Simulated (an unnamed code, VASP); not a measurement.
# Ta3N4 in VASP and in the unnamed code

```
CELL_PARAMETERS angstrom
4.40715 0.00000 0.00000
0.00000 4.40715 0.00000
0.00000 0.00000 4.56147
ATOMIC_POSITIONS crystal
Ta 0.00000 0.00000 0.00000
Ta 0.00000 0.00000 0.50000
Ta 0.50000 0.50000 0.00000
N 0.25549 0.25549 0.25972
N 0.74451 0.74451 0.25972
N 0.74451 0.25549 0.74028
N 0.25549 0.74451 0.74028
```

Change from the starting cell: species swapped into the Ti4H3 type (P-42m, No. 111).

Alike in both runs: task single point; functional PBE; k mesh 4 × 4 × 4; occupations gaussian, width 0.1 eV; collinear spin.

```csv
,VASP,unnamed code
version,VASP 6.6.1,unnamed code
potentials or method,"VASP PAW PBE potentials, release 64 (Ta_pv, N)","scalar-relativistic, plane waves, PAW"
plane-wave cutoff (eV),520,420
valence electrons in the cell,53,59
```

```tsv
	VASP	unnamed code	unnamed code less VASP
gap on the k mesh at the Fermi level (eV)	none	none	-
rms of the force components (eV/Å)	0.925	0.895	-0.0296
net moment per atom (μB)	0.00	0.00	0.000
```

Atom by atom the forces differ by 0.042 eV/Å (rms over components). A gap of «none» marks a metal or a gap that the smearing closes. VASP's potentials hold 53 valence electrons a cell and the unnamed code's 59, so a difference there can come from the potentials and not from the codes. The unnamed code's warnings: seeded moment not kept.

Neither program's run includes spin-orbit coupling.

Run times:

- unnamed code: 13 s of wall time on 1 thread of an Intel Xeon Platinum 8488C (Sapphire Rapids), started by `dft run input.yaml --threads 1 --pin off --max-ram 2560MiB --backend cpu --events-out ev --progress --plain --runs-dir out`.

Each time is that of a single run on a shared host, so it is rough. A run may also have computed things that aren't shown. The unnamed code was a development build.
